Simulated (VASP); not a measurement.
# BeAs2 (P4/nmm) in VASP: single point with PBE

Aim: the single point of BeAs2 with PBE.

Everything below comes from runs of VASP 6.6.1. Logs are shortened: lines on timing, memory, paths and dates and some standing lists are left out, and cuts for length are marked.

### 1 The cell of the first run

It takes space group P4/nmm (No. 129, tetragonal). The conventional cell has a = 3.652 Å, b = 3.652 Å, c = 7.479 Å, α = 90.00°, β = 90.00°, γ = 90.00°. As (site symmetry 4mm) has 5 Be at 2.63 to 3.03 Å and 12 As at 3.07 to 3.65 Å within 3.7 Å. As (site symmetry -4m2) has 8 As at 2.58 to 3.07 Å and 4 Be at 2.69 Å within 3.4 Å. Be (site symmetry 4mm) has 9 As at 2.63 to 3.03 Å within 3.5 Å.

### 2 Single point, PBE

Contents of POSCAR:

```
BeAs2
1.0
    3.6516050000      0.0000000000      0.0000000000
    0.0000000000      3.6516050000      0.0000000000
    0.0000000000      0.0000000000      7.4789800000
As Be
4 2
Direct
    0.0000000000      0.5000000000      0.3300000000
    0.5000000000      0.0000000000      0.6700000000
    0.0000000000      0.0000000000      0.0000000000
    0.5000000000      0.5000000000      0.0000000000
    0.0000000000      0.5000000000      0.7350000000
    0.5000000000      0.0000000000      0.2650000000
```

Contents of INCAR.step1:

```
SYSTEM = BeAs2
PREC = Accurate ; ENCUT = 520
EDIFF = 1E-6 ; ISMEAR = -1
SIGMA = 0.0479 ; LREAL = .False.
LASPH = .True. ; NELM = 120
ALGO = Normal ; ISIF = 2
LWAVE = .False. ; LCHARG = .True.
GGA = PE ; NBANDS = 21
GGA_COMPAT = .False. ; NEDOS = 2001
LORBIT = 11
```

Contents of KPOINTS.step1:

```
Automatic mesh
0
Gamma
  9 9 5
  0 0 0
```

Contents of INCAR.step2:

```
SYSTEM = BeAs2
PREC = Accurate ; ENCUT = 520
EDIFF = 1E-6 ; ISMEAR = -5
SIGMA = 0.0479 ; LREAL = .False.
LASPH = .True. ; NELM = 120
ALGO = Normal ; ISIF = 2
LWAVE = .False. ; LCHARG = .False.
GGA = PE ; LORBIT = 10
NBANDS = 21 ; NEDOS = 2001
ICHARG = 11 ; GGA_COMPAT = .False.
```

Contents of KPOINTS.step2:

```
Automatic mesh
0
Gamma
  14 14 8
  0 0 0
```

Potentials or basis: VASP PAW PBE potentials, release 64 (As, Be).

Run with:

```bash
cat potpaw_PBE.64/As/POTCAR potpaw_PBE.64/Be/POTCAR > POTCAR
cp INCAR.step1 INCAR
cp KPOINTS.step1 KPOINTS
mpirun -np 1 vasp_std > vasp.out
cp INCAR.step2 INCAR
cp KPOINTS.step2 KPOINTS
mpirun -np 1 vasp_std > vasp.out
```

OUTCAR:

```text
SYSTEM = BeAs2
   PREC = Accurate
   ENCUT = 520
   EDIFF = 1E-6
   ISMEAR = -5
   LREAL = .False.
   LASPH = .True.
   NELM = 120
   ISIF = 2
   GGA = PE
   LORBIT = 10
   ICHARG = 11

 ion  position               nearest neighbor table
   1  0.000  0.500  0.330-   6 2.63   6 2.63   6 2.63   6 2.63
   2  0.500  0.000  0.670-   5 2.63   5 2.63   5 2.63   5 2.63
   3  0.000  0.000  0.000-   4 2.58   4 2.58   4 2.58   4 2.58
   4  0.500  0.500  0.000-   3 2.58   3 2.58   3 2.58   3 2.58
   5  0.000  0.500  0.735-   2 2.63   2 2.63   2 2.63   2 2.63
   6  0.500  0.000  0.265-   1 2.63   1 2.63   1 2.63   1 2.63

  LATTYP: Found a simple tetragonal cell.
 ALAT       =     3.6516050000
 C/A-ratio  =     2.0481349982

  Lattice vectors:

 A1 = (   3.6516050000,   0.0000000000,   0.0000000000)
 A2 = (   0.0000000000,   3.6516050000,   0.0000000000)
 A3 = (   0.0000000000,   0.0000000000,   7.4789800000)

Analysis of symmetry for initial positions (statically):
=====================================================================
 Subroutine PRICEL returns:
 Original cell was already a primitive cell.

 Routine SETGRP: Setting up the symmetry group for a
 simple tetragonal supercell.

 Subroutine GETGRP returns: Found 16 space group operations
 (whereof  8 operations were pure point group operations)
 out of a pool of 16 trial point group operations.

The static configuration has the point symmetry D_2d.
 The point group associated with its full space group is D_4h.

Analysis of symmetry for dynamics (positions and initial velocities):
=====================================================================
 Subroutine PRICEL returns:
 Original cell was already a primitive cell.

 Routine SETGRP: Setting up the symmetry group for a
 simple tetragonal supercell.

 Subroutine GETGRP returns: Found 16 space group operations
 (whereof  8 operations were pure point group operations)
 out of a pool of 16 trial point group operations.

The dynamic configuration has the point symmetry D_2d.
 The point group associated with its full space group is D_4h.

 Subroutine INISYM returns: Found 16 space group operations
 (whereof  8 operations are pure point group operations),
 and found     1 'primitive' translations

----------------------------------------------------------------------------------------

                                     Primitive cell

[... 112 lines left out ...]
   NUPDOWN=      -1.0000    fix difference up-down
   EMIN   =  10.00;   EMAX   =-10.00  energy-range for DOS
   EFERMI =   0.00;   METHOD = LEGACY
   ISMEAR =    -5;   SIGMA  =   0.05  broadening in eV -4-tet -1-fermi 0-gaus
   EFERMI_NEDOS =   21; number of points for ismear=-14 and -15
   IALGO  =     38    algorithm
   IMIX   =      4    mixing-type and parameters
     AMIX     =   0.40;   BMIX     =  1.00
     AMIX_MAG =   1.60;   BMIX_MAG =  1.00
  volume/ion in A,a.u.               =      16.62       112.16
  Fermi-wavevector in a.u.,A,eV,Ry     =   1.018299  1.924306 14.108324  1.036933
  Thomas-Fermi vector in A             =   2.151749
   LORBIT       =     10    0 simple, 1 ext, 2 COOP (PROOUT), +10 PAW based schemes
   GGA     = PE    functional components
   LHFCALC =     F    Hartree Fock is set to
   AEXX    =    0.0000 exact exchange contribution
   IVDW    =     0    specifies the selected vdW correction
   LEPSILON=     F    determine dielectric tensor
   LRPA    =     F    only Hartree local field effects (RPA)
 non-spin polarized calculation
 Fermi weights with tetrahedron method with Bloechl corrections
  energy-cutoff  :      520.00
  volume of cell :       99.73
 maximum number of plane-waves:      2752
 NGX is ok and might be reduce to    28

 number of electron      23.9999998 magnetization

 Free energy of the ion-electron system (eV)
  ---------------------------------------------------
  ext. energy  EPLUGINS =         0.00000000
  ---------------------------------------------------
  free energy    TOTEN  =       -22.51582768 eV

  energy without entropy =      -22.51582768  energy(sigma->0) =      -22.51582768

 E-fermi :   5.9583     XC(G=0): -10.3403

 val. band max:        6.0485518538   @ k =   0.5000   0.0714   0.5000
 cond. band min:       5.7780537908   @ k =   0.5000   0.3571   0.2500
 fundamental gap:     -0.2704980631
 Fermi energy:         5.9582502430

 k-point     1 :       0.0000    0.0000    0.0000
  band No.  band energies     occupation
      1      -9.8475      2.00000
      2      -5.5692      2.00000
      3      -5.4259      2.00000
      4      -0.8884      2.00000
      5       0.8232      2.00000
      6       1.0697      2.00000
[... 565 lines left out ...]
     20      11.4981      0.00000
     21      12.3614      0.00000

 [... further k-points ...]

------------------------ aborting loop because EDIFF is reached ----------------------------------------

  FORCE on cell =-STRESS in cart. coord.  units (eV):
  Direction    XX          YY          ZZ          XY          YZ          ZX
  --------------------------------------------------------------------------------------
  -------------------------------------------------------------------------------------
  Total        1.8320736      1.8320736      0.6634554      0.0000000      0.0000000      0.0000000
  in kB       29.4336107     29.4336107     10.6588999      0.0000000      0.0000000      0.0000000
  external PRESSURE =      23.1753738 kB  Pullay stress =       0.0000000 kB

 VOLUME and BASIS-vectors are now :
 -----------------------------------------------------------------------------
  energy-cutoff  :      520.00
  volume of cell :       99.73
      direct lattice vectors                 reciprocal lattice vectors
     3.651605000  0.000000000  0.000000000     0.273852183  0.000000000  0.000000000
     0.000000000  3.651605000  0.000000000     0.000000000  0.273852183  0.000000000
     0.000000000  0.000000000  7.478980000     0.000000000  0.000000000  0.133708072

 POSITION                                       TOTAL-FORCE (eV/Angst)
 -----------------------------------------------------------------------------------
      0.00000      1.82580      2.46806        -0.000000     -0.000000      0.723037
      1.82580      0.00000      5.01092         0.000000     -0.000000     -0.723037
      0.00000      0.00000      0.00000        -0.000000     -0.000000      0.000000
      1.82580      1.82580      0.00000        -0.000000      0.000000      0.000000
      0.00000      1.82580      5.49705         0.000000      0.000000     -0.490073
      1.82580      0.00000      1.98193        -0.000000     -0.000000      0.490073
 -----------------------------------------------------------------------------------
    total drift:                                0.000000      0.000000     -0.000000

  FREE ENERGIE OF THE ION-ELECTRON SYSTEM (eV)
  ---------------------------------------------------
  free  energy   TOTEN  =       -22.5158276828 eV

  energy  without entropy=      -22.5158276828  energy(sigma->0) =      -22.51582768

 total charge

# of ion       s       p       d       tot
------------------------------------------
    1        1.298   1.308   0.032   2.637
    2        1.298   1.308   0.032   2.637
    3        1.340   1.319   0.098   2.757
    4        1.340   1.319   0.098   2.757
    5        0.355   0.412   0.000   0.767
    6        0.355   0.412   0.000   0.767
--------------------------------------------------
tot          5.985   6.078   0.259  12.322
```

Run time: 7.2 min. Hardware: 1 thread of Intel Xeon 8481C, shared host; peak memory 0.43 GiB.

What came out:

| Property | Result |
| --- | --- |
| Valence electrons inside the program's atomic spheres | As 2.64, 2.76 (each value once); Be 0.77 |
